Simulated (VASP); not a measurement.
# Li17Nb16O48 (a cell with a defect) in VASP: a series of runs

The runs below take Li17Nb16O48 (a cell with a defect) through single point, with r2SCAN, PBE.

Program: VASP 6.6.1. These are calculated values, not measurements. Logs are shortened: lines on timing, memory, paths and dates and some standing lists are left out, and cuts for length are marked.

**1. The cell of the first run**

The cell holds a defect, 81 atoms: a = 11.101 Å, b = 11.101 Å, c = 11.101 Å, α = 55.75°, β = 55.75°, γ = 55.75°.

**2. Single point, r2SCAN**

Contents of POSCAR:

```
Li17Nb16O48
1.0
    5.1899002700      2.9963903200      9.3444465000
   -5.1899002700      2.9963903200      9.3444465000
    0.0000000000     -5.9927806400      9.3444465000
Li Nb O
17 16 48
Direct
    0.2937660700      0.4056980900      0.3498951600
    0.1223689100      0.1053777900      0.1004175700
    0.3627257100      0.3555344300      0.8569752200
    0.1066847800      0.1163523600      0.6079665300
    0.3628004000      0.8580264200      0.3586839600
    0.1111109200      0.6067442000      0.1120418500
    0.3569021600      0.8551069200      0.8677448500
    0.1129430800      0.6091550900      0.6043951900
    0.8649084600      0.3627283300      0.3595653500
    0.6106510600      0.1038233900      0.1140288100
    0.8626591100      0.3559768100      0.8576142500
    0.6124015500      0.1119007700      0.6049495800
    0.8621215000      0.8662044200      0.3511318300
    0.6102514200      0.6041330400      0.1148420600
    0.8596671700      0.8589076900      0.8611407500
    0.6048965000      0.6030671700      0.6119809200
    0.5111036100      0.2469729800      0.3487647600
    0.5018857500      0.4968886700      0.4982113800
    0.2524317500      0.2470842700      0.2499555200
    0.5054759400      0.4970307700      0.9989374900
    0.2499868200      0.2511870500      0.7446434300
    0.4988197800      0.9818541100      0.5140000000
    0.2506188200      0.7539813700      0.2474836700
    0.5017748400      0.9999612900      0.9973974700
    0.2497758000      0.7463688100      0.7514362600
    0.9860821200      0.5074736200      0.5049654600
    0.7768402300      0.2483643100      0.2379387500
    1.0072538100      0.4998768800      0.9936847600
    0.7491618000      0.2474597900      0.7509930000
    1.0022191700      0.9974597900      0.5034969100
    0.7525041600      0.7475391900      0.2465224900
    1.0021381100      0.9979552100      0.9974196600
    0.7508041400      0.7502911500      0.7510841500
    0.1324966700      0.3308778000      0.4446658900
    0.3253408500      0.4424206400      0.1455408400
    0.4463757400      0.1371401100      0.3294888300
    0.1978130800      0.0700984200      0.3937554400
    0.3925300200      0.1940810800      0.0716114900
    0.0759764500      0.3894576100      0.1936539700
    0.1425621800      0.3203927100      0.9421532900
    0.3218836000      0.4441146700      0.6390929500
    0.4460838700      0.1394335700      0.8205268500
    0.2008033000      0.0696981300      0.8839086500
    0.3900123200      0.2009879900      0.5632036300
    0.0690499600      0.3917911700      0.6942917200
    0.1413247300      0.8229697500      0.4455016000
    0.3226590200      0.9456790800      0.1405283900
    0.4444975000      0.6407453700      0.3215372800
    0.1837261700      0.5828206000      0.3928424000
    0.3905568500      0.6933089800      0.0735060900
    0.0729801500      0.8960259100      0.1907665900
    0.1416686500      0.8176747400      0.9466264900
    0.3152360000      0.9426840000      0.6452609900
    0.4456316500      0.6381752300      0.8235713700
    0.1979344100      0.5660351500      0.8923567700
    0.3908474400      0.6937649400      0.5734519900
    0.0703154900      0.8870424300      0.6970049300
    0.6423778800      0.3208202900      0.4440966400
    0.8269474100      0.4469279900      0.1401224800
    0.9533360700      0.1415844500      0.3171401900
    0.6947421900      0.0842692100      0.3792902600
    0.9028393100      0.1961825700      0.0605687000
    0.5888019300      0.3937075000      0.1849367600
    0.6414321400      0.3175396000      0.9475590400
    0.8129027400      0.4479911200      0.6443336200
    0.9458677300      0.1402952300      0.8198822400
    0.6964524800      0.0683517800      0.8904403600
    0.8921501900      0.1957059100      0.5712506800
    0.5714373000      0.3886036800      0.6955852000
    0.6393042400      0.8142193000      0.4496065400
    0.8226664500      0.9455629100      0.1407738900
    0.9422313400      0.6441247400      0.3202729500
    0.6964309400      0.5704560900      0.3883555500
    0.8929600700      0.6955430900      0.0677879500
    0.5728545600      0.8907747300      0.1947735400
    0.6414504400      0.8201127900      0.9441295700
    0.8214575400      0.9477869300      0.6375261200
    0.9465021900      0.6405943400      0.8182272100
    0.6965142100      0.5731870900      0.8851695900
    0.8859039700      0.7005906700      0.5695688000
    0.5703201800      0.8949687600      0.6920601600
```

Contents of INCAR.step1:

```
ALGO = Normal
EDIFF = 1E-4
ENCUT = 520
GGA = PE
ISMEAR = -1
LASPH = T
LCHARG = F
LREAL = Auto
LWAVE = T
NBANDS = 320
NELECT = 546.0
NELM = 80
PREC = Accurate
SIGMA = 0.01
```

Contents of INCAR.step2:

```
ALGO = Normal
EDIFF = 1E-6
ENCUT = 520
ISIF = 2
ISMEAR = -1
ISTART = 1
LASPH = T
LCHARG = F
LMIXTAU = T
LREAL = Auto
LWAVE = F
METAGGA = R2SCAN
NBANDS = 320
NELECT = 546.0
NELM = 80
PREC = Accurate
SIGMA = 0.01
```

Contents of KPOINTS:

```
k-points
0
Gamma
  1 1 1
```

Potentials or basis: VASP PAW PBE potentials, release 64 (Li_sv, Nb_sv, O).

Started as:

```sh
$ cat potpaw_PBE.64/Li_sv/POTCAR potpaw_PBE.64/Nb_sv/POTCAR potpaw_PBE.64/O/POTCAR > POTCAR
$ cp INCAR.step1 INCAR
$ mpirun -np 1 vasp_gam > vasp.out
$ cp INCAR.step2 INCAR
$ mpirun -np 1 vasp_gam > vasp.out
```

OUTCAR:

```text
EDIFF = 1E-6
   ENCUT = 520
   ISIF = 2
   ISMEAR = -1
   ISTART = 1
   LASPH = T
   LREAL = Auto
   METAGGA = R2SCAN
   NELECT = 546.0
   NELM = 80
   PREC = Accurate

 ion  position               nearest neighbor table
   1  0.294  0.406  0.350-  49 1.81  34 1.89  35 1.91  17 2.03  26 2.67
   2  0.122  0.105  0.100-  47 2.02  40 2.07  60 2.15  51 2.21  43 2.24  62 2.26
   3  0.363  0.356  0.857-  69 2.06  55 2.09  38 2.10  42 2.22  40 2.25  41 2.25
   4  0.107  0.116  0.608-  66 2.06  34 2.09  53 2.10  68 2.22  37 2.24
   5  0.363  0.858  0.359-  75 2.08  56 2.10  37 2.10  48 2.25  47 2.25  46 2.26
   6  0.111  0.607  0.112-  52 2.08  72 2.09  35 2.11  39 2.23  74 2.28  55 2.28
   7  0.357  0.855  0.868-  50 2.04  43 2.05  81 2.15  52 2.24  54 2.26
   8  0.113  0.609  0.604-  41 2.08  46 2.09  78 2.11  49 2.16  45 2.26
   9  0.865  0.363  0.360-  73 2.05  39 2.07  68 2.08  59 2.27
  10  0.611  0.104  0.114-  71 2.06  64 2.10  36 2.12  75 2.21  38 2.26
  11  0.863  0.356  0.858-  62 2.04  45 2.06  79 2.12  66 2.23  65 2.25  64 2.27
  12  0.612  0.112  0.605-  58 2.05  77 2.07  42 2.11  81 2.26  61 2.28
  13  0.862  0.866  0.351-  51 2.07  80 2.12  61 2.13  71 2.20  72 2.26
  14  0.610  0.604  0.115-  48 2.07  59 2.10  63 2.12  76 2.13  50 2.27
  15  0.860  0.859  0.861-  74 2.05  67 2.06  57 2.07  76 2.26  78 2.28
  16  0.605  0.603  0.612-  65 2.05  70 2.09  54 2.09  69 2.19  56 2.19  73 2.25
  17  0.511  0.247  0.349-  63 1.78  61 1.86  36 1.87  44 1.88   1 2.03  22 2.48  27 2.48
[... 50 lines left out ...]
  68  0.892  0.196  0.571-  29 1.88   9 2.08  30 2.17   4 2.22
  69  0.571  0.389  0.696-  29 1.88   3 2.06  18 2.18  16 2.19
  70  0.639  0.814  0.450-  22 1.84  16 2.09  31 2.20
  71  0.823  0.946  0.141-  32 1.88  10 2.06  31 2.19  13 2.20
  72  0.942  0.644  0.320-  26 1.88   6 2.09  31 2.14  13 2.26
  73  0.696  0.570  0.388-  31 1.88   9 2.05  18 2.17  16 2.25
  74  0.893  0.696  0.068-  31 1.87  15 2.05  28 2.18   6 2.28
  75  0.573  0.891  0.195-  31 1.88   5 2.08  24 2.18  10 2.21
  76  0.641  0.820  0.944-  24 1.88  14 2.13  33 2.13  15 2.26
  77  0.821  0.948  0.638-  30 1.87  12 2.07  33 2.17
  78  0.947  0.641  0.818-  28 1.89   8 2.11  33 2.14  15 2.28
  79  0.697  0.573  0.885-  33 1.86  11 2.12  20 2.15
  80  0.886  0.701  0.570-  33 1.88  13 2.12  26 2.12
  81  0.570  0.895  0.692-  33 1.92  22 2.06   7 2.15  12 2.26

  LATTYP: Found a trigonal (rhomboedric) cell.
 ALAT       =    11.1009954578
 COS(alpha) =     0.5628563531

  Lattice vectors:

 A1 = (   5.1899002700,   2.9963903200,   9.3444465000)
 A2 = (  -5.1899002700,   2.9963903200,   9.3444465000)
 A3 = (   0.0000000000,  -5.9927806400,   9.3444465000)

Analysis of symmetry for initial positions (statically):
=====================================================================
 Subroutine PRICEL returns:
 Original cell was already a primitive cell.

 Routine SETGRP: Setting up the symmetry group for a
 trigonal (rhombohedral) supercell.

[... 264 lines left out ...]
   NUPDOWN=      -1.0000    fix difference up-down
   EMIN   =  10.00;   EMAX   =-10.00  energy-range for DOS
   EFERMI =   0.00;   METHOD = LEGACY
   ISMEAR =    -1;   SIGMA  =   0.01  broadening in eV -4-tet -1-fermi 0-gaus
   EFERMI_NEDOS =   21; number of points for ismear=-14 and -15
   IALGO  =     38    algorithm
   IMIX   =      4    mixing-type and parameters
     AMIX     =   0.40;   BMIX     =  1.00
     AMIX_MAG =   1.60;   BMIX_MAG =  1.00
  volume/ion in A,a.u.               =      10.76        72.64
  Fermi-wavevector in a.u.,A,eV,Ry     =   1.400613  2.646776 26.690795  1.961718
  Thomas-Fermi vector in A             =   2.523557
   LORBIT       =      0    0 simple, 1 ext, 2 COOP (PROOUT), +10 PAW based schemes
   METAGGA = R2SCAN    functional components
   LHFCALC =     F    Hartree Fock is set to
   AEXX    =    0.0000 exact exchange contribution
   IVDW    =     0    specifies the selected vdW correction
   LEPSILON=     F    determine dielectric tensor
   LRPA    =     F    only Hartree local field effects (RPA)
 non-spin polarized calculation
  energy-cutoff  :      520.00
  volume of cell :      871.89
 maximum number of plane-waves:     11751
 NGX is ok and might be reduce to    84
   NGX = 41   NGY = 41   NGZ = 41

 number of electron     546.0000019 magnetization

 Free energy of the ion-electron system (eV)
  ---------------------------------------------------
  ext. energy  EPLUGINS =         0.00000000
  ---------------------------------------------------
  free energy    TOTEN  =      -957.33199878 eV

  energy without entropy =     -957.33199878  energy(sigma->0) =     -957.33199878

 E-fermi :   3.3095     XC(G=0): -11.3505

 val. band max:        2.9945699110   @ k =   0.0000   0.0000   0.0000
 cond. band min:       6.9159318697   @ k =   0.0000   0.0000   0.0000
 fundamental gap:      3.9213619588
 Fermi energy:         3.3094717540

 k-point     1 :       0.0000    0.0000    0.0000
  band No.  band energies     occupation
      1     -53.0600      2.00000
      2     -52.9756      2.00000
      3     -52.9695      2.00000
      4     -52.9621      2.00000
      5     -52.9588      2.00000
      6     -52.9543      2.00000
[... 277 lines left out ...]
    284       7.3044      0.00000
    285       7.5099      0.00000
 [bands above 285 left out]

------------------------ aborting loop because EDIFF is reached ----------------------------------------

  FORCE on cell =-STRESS in cart. coord.  units (eV):
  Direction    XX          YY          ZZ          XY          YZ          ZX
  --------------------------------------------------------------------------------------
  -------------------------------------------------------------------------------------
  Total      -25.3940834    -25.8574620    -26.1426223      3.9066860      4.3423353     -1.9735151
  in kB      -46.6638852    -47.5153844    -48.0393919      7.1788827      7.9794270     -3.6265093
  external PRESSURE =     -47.4062205 kB  Pullay stress =       0.0000000 kB

 VOLUME and BASIS-vectors are now :
 -----------------------------------------------------------------------------
  energy-cutoff  :      520.00
  volume of cell :      871.89
      direct lattice vectors                 reciprocal lattice vectors
     5.189900270  2.996390320  9.344446500     0.096340965  0.055622482  0.035671811
    -5.189900270  2.996390320  9.344446500    -0.096340965  0.055622482  0.035671811
     0.000000000 -5.992780640  9.344446500     0.000000000 -0.111244964  0.035671811

 POSITION                                       TOTAL-FORCE (eV/Angst)
 -----------------------------------------------------------------------------------
     -0.58092     -0.00098      9.80568         0.048816      0.035933      0.028541
      0.08818      0.08064      3.06651        -0.017992     -0.031910     -0.027248
      0.03732     -2.98348     14.71970        -0.013684     -0.005496     -0.031817
     -0.05017     -2.97510      7.76527         0.001161      0.005635     -0.061088
     -2.57017      1.50856     14.75965        -0.026101     -0.018233     -0.022486
     -2.57229      1.47953      7.75493        -0.048636      0.009089     -0.030554
[... 73 lines left out ...]
      0.96176      1.34046     20.14722        -0.002500     -0.116318      0.013373
     -1.68489      0.24321     20.15923         0.071497      0.036299     -0.009346
 -----------------------------------------------------------------------------------
    total drift:                               -0.077831     -0.072014      0.014929

  FREE ENERGIE OF THE ION-ELECTRON SYSTEM (eV)
  ---------------------------------------------------
  free  energy   TOTEN  =      -957.3319987845 eV

  energy  without entropy=     -957.3319987845  energy(sigma->0) =     -957.33199878
```

Run time: 58 min. Hardware: 1 thread of Intel Xeon Platinum 8375C at 2.90GHz (Ice Lake), shared host; peak memory 1.3 GiB.

Results:

```yaml
Free_energy: -957.3320 eV
Largest_force: 0.150 eV/Å
```

Forces in eV/Å, atoms in the order of the input:
```
Li   0.049  0.036  0.029
Li  -0.018 -0.032 -0.027
Li  -0.014 -0.005 -0.032
Li   0.001  0.006 -0.061
Li  -0.026 -0.018 -0.022
Li  -0.049  0.009 -0.031
Li   0.029  0.014 -0.029
Li  -0.043  0.000 -0.036
Li   0.011 -0.021 -0.041
Li   0.005 -0.016 -0.003
Li   0.002  0.013 -0.031
Li   0.019  0.040 -0.001
Li   0.016 -0.032 -0.022
Li   0.015 -0.019 -0.024
Li   0.000 -0.014 -0.027
Li  -0.013  0.040 -0.044
Li  -0.048 -0.075  0.065
Nb  -0.008  0.018  0.001
Nb  -0.003 -0.008 -0.017
Nb  -0.005  0.061 -0.016
Nb   0.000 -0.015 -0.004
Nb   0.001  0.009 -0.053
Nb  -0.008 -0.011 -0.009
Nb  -0.010  0.004 -0.007
Nb  -0.019  0.015 -0.031
Nb  -0.002  0.010 -0.033
Nb  -0.003  0.037 -0.031
Nb   0.026 -0.007 -0.009
Nb  -0.003  0.006 -0.013
Nb   0.008  0.019 -0.019
Nb  -0.004  0.002 -0.021
Nb   0.005 -0.017 -0.033
Nb   0.025  0.015 -0.010
O   -0.098  0.031  0.015
O    0.090  0.053 -0.008
O    0.031 -0.080 -0.027
O   -0.087  0.052  0.002
O   -0.004 -0.089  0.008
O    0.088  0.040  0.009
O   -0.107  0.029  0.036
O    0.083  0.052  0.007
O    0.014 -0.090  0.015
O   -0.087  0.063  0.027
O   -0.009 -0.150  0.000
O    0.094  0.039  0.016
O   -0.093  0.038  0.017
O    0.088  0.056  0.006
O    0.022 -0.101  0.018
O   -0.093  0.057  0.025
O   -0.020 -0.097  0.019
O    0.090  0.050  0.008
O   -0.098  0.041  0.021
O    0.112  0.063  0.027
O    0.029 -0.095  0.026
O   -0.088  0.059  0.003
O   -0.017 -0.103  0.018
O    0.099  0.031  0.013
O   -0.095  0.037  0.012
O    0.102  0.048 -0.014
O   -0.008 -0.087 -0.009
O   -0.038  0.070  0.032
O   -0.028 -0.123  0.046
O    0.086  0.080 -0.005
O   -0.096  0.042  0.024
O    0.085  0.073  0.026
O    0.009 -0.095  0.013
O   -0.085  0.053  0.010
O   -0.007 -0.109  0.013
O    0.095  0.043  0.018
O   -0.106  0.018  0.029
O    0.086  0.077  0.019
O    0.014 -0.110  0.008
O   -0.073  0.055  0.016
O   -0.018 -0.103  0.024
O    0.108  0.043  0.014
O   -0.089  0.046  0.014
O    0.083  0.054  0.023
O    0.000 -0.093  0.011
O   -0.071  0.050  0.014
O   -0.003 -0.116  0.013
O    0.071  0.036 -0.009
```

Caveat: the k points lie up to 0.73 Å⁻¹ apart; the cell carries a net charge on a neutralising background, which shifts energy and pressure; the cell is charged against a uniform background, so pressure and absolute levels hang on convention; the cutoff is under 1.25 times the usual one of these potentials, so pressure, stress and relaxed cells hold a basis-set (Pulay) error; the PAW data sets were made with another functional, which shifts forces and pressure a little.

[end of part 1 of 3]
